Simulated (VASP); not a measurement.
A run of VASP 6.6.1 is set up as follows.

File INCAR:

```
PREC = Accurate ; ENCUT = 520
EDIFF = 1E-7 ; ISMEAR = 0
SIGMA = 0.1 ; LREAL = F
LASPH = T ; NELM = 150
ALGO = Normal ; ISIF = 2
LWAVE = F ; LCHARG = T
ISPIN = 2 ; MAGMOM = 1 1 1 1 1 0
LORBIT = 11 ; LMAXMIX = 4
GGA = PE ; LELF = T
LVHAR = T ; NBANDS = 46
```

KPOINTS

```
regular mesh
0
Gamma
  6 6 4
```

File POSCAR:

```
Zr5N
1.0
    1.6637289223     -5.6260196829      0.0000000000
    1.6637289223      5.6260196829      0.0000000000
    0.0000000000      0.0000000000      7.2901995938
Zr N
5 1
Direct
    0.8689376076      0.1310623924      0.2115965652
    0.1310623924      0.8689376076      0.2115965652
    0.1310623924      0.8689376076      0.7884034348
    0.8689376076      0.1310623924      0.7884034348
    0.5000000000      0.5000000000      0.5000000000
    0.0000000000      0.0000000000      0.0000000000
```

Potentials or basis: VASP PAW PBE potentials, release 64 (Zr_sv, N).

Launch:

```console
$ cat potpaw_PBE.64/Zr_sv/POTCAR potpaw_PBE.64/N/POTCAR > POTCAR
$ mpirun -np 1 vasp_std > vasp.out
```

Task: Predict the pressure.

Result: 0.1 GPa.

Task: What does it give for the largest force?

Result: 0.029 eV/Å.

Task: Predict the net moment.

Result: 0.00 μB per cell.

Forces on the atoms (eV/Å):
```
Zr   0.000  0.027 -0.011
Zr   0.000 -0.027 -0.011
Zr   0.000 -0.027  0.011
Zr   0.000  0.027  0.011
Zr   0.000  0.000  0.000
N    0.000  0.000  0.000
```

Run time: the PBE single point behind this (6 atoms in its input) took 27 min of wall time on one MPI rank of AMD EPYC (Zen 3). The host was shared with other jobs.
